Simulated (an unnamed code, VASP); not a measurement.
**Two plane-wave programs on Te**

```
Te
1.0
     4.31862    0.00000    0.00000
    -2.15931    3.74003    0.00000
     0.00000    0.00000    5.95118
Te
3
Direct
  0.28418 0.00000 0.33333
  0.00000 0.28418 0.66667
  0.71582 0.71582 0.00000
```

Alike in both runs: functional PBEsol; k mesh 12 × 12 × 8; occupations gaussian, width 0.1 eV; no spin polarisation.

The unnamed code relaxed the structure, and its values are those at the end. VASP's run is a single point on that final structure, the one shown.

|  | VASP | unnamed code |
| --- | --- | --- |
| version | VASP 6.6.1 | unnamed code |
| potentials or method | VASP PAW PBE potentials, release 64 (Te) | scalar-relativistic, plane waves, PAW |
| plane-wave cutoff (eV) | 520 | 420 |
| valence electrons in the cell | 18 | 48 |

|  | VASP | unnamed code | unnamed code less VASP |
| --- | --- | --- | --- |
| gap on the k mesh at the Fermi level (eV) | none | none | - |
| pressure (GPa) | 0.1 | 0.0 | -0.07 |
| rms of the force components (eV/Å) | 0.009 | 0.001 | -0.0081 |

VASP's potentials were made for PBE, not for PBEsol. A gap of «none» marks a metal or a gap that the smearing closes. VASP's potentials hold 18 valence electrons a cell and the unnamed code's 48, so a difference there can come from the potentials and not from the codes.

Neither program's run includes spin-orbit coupling.

Time and hardware:

|  | unnamed code | VASP |
| --- | --- | --- |
| wall time | 151 s | not given |
| run on | 1 thread | 1 core |
| processor | AMD EPYC (Zen 3) | Intel Xeon 6975P-C (Granite Rapids) |
| launch command | `dft run input.yaml --threads 1 --pin off --max-ram 2560MiB --backend cpu --events-out ev --progress --plain --runs-dir out` | `mpirun -np 1 vasp_std > vasp.out` |

Each run was timed once on a host shared with other jobs, which can slow it. The unnamed code's time covers its whole relaxation, of 2 steps. The unnamed code was a development build.
